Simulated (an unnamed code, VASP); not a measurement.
**TiAl3: VASP beside the unnamed code**

```
Ti Al
1.0
    -1.91089    1.91089    4.26670
     1.91089   -1.91089    4.26670
     1.91089    1.91089   -4.26670
Ti Al
1 3
Direct
  0.00000 0.00000 0.00000
  0.50000 0.50000 0.00000
  0.75000 0.25000 0.50000
  0.25000 0.75000 0.50000
```

Alike in both runs: functional PBEsol; k mesh 16 × 16 × 16; occupations fermi-dirac, width 0.15 eV; no spin polarisation.

The unnamed code relaxed the structure, and its values are those at the end. VASP's run is a single point on that final structure, the one shown.

```csv
,VASP,unnamed code
version,VASP 6.6.1,unnamed code
potentials or method,"VASP PAW PBE potentials, release 64 (Ti_sv, Al)","scalar-relativistic, plane waves, PAW"
plane-wave cutoff (eV),520,420
valence electrons in the cell,21,21
```

The unnamed code gave:

- gap on the k mesh at the Fermi level (eV): none
- pressure (GPa): 0.0

**Question.** Which values does VASP return?

**Answer.** gap on the k mesh at the Fermi level (eV): none; pressure (GPa): 0.1.

VASP's potentials were made for PBE, not for PBEsol, and the unnamed code warns of the same on its side. A gap of «none» marks a metal or a gap that the smearing closes. With one functional, cell and mesh, what is left measures potentials, basis and numerics.

Cost of the runs:

- unnamed code: 8.4 s of wall time on 8 threads of an Intel Xeon Platinum 8488C (Sapphire Rapids), started by `dft run input.yaml --threads 8 --pin off --max-ram 22528MiB --backend cpu --events-out ev --progress --plain --runs-dir out`.

Each run was timed once on a host shared with other jobs, which can slow it. The unnamed code's time covers its whole relaxation, of 4 steps. The unnamed code was a development build. These times show the scale of the cost.
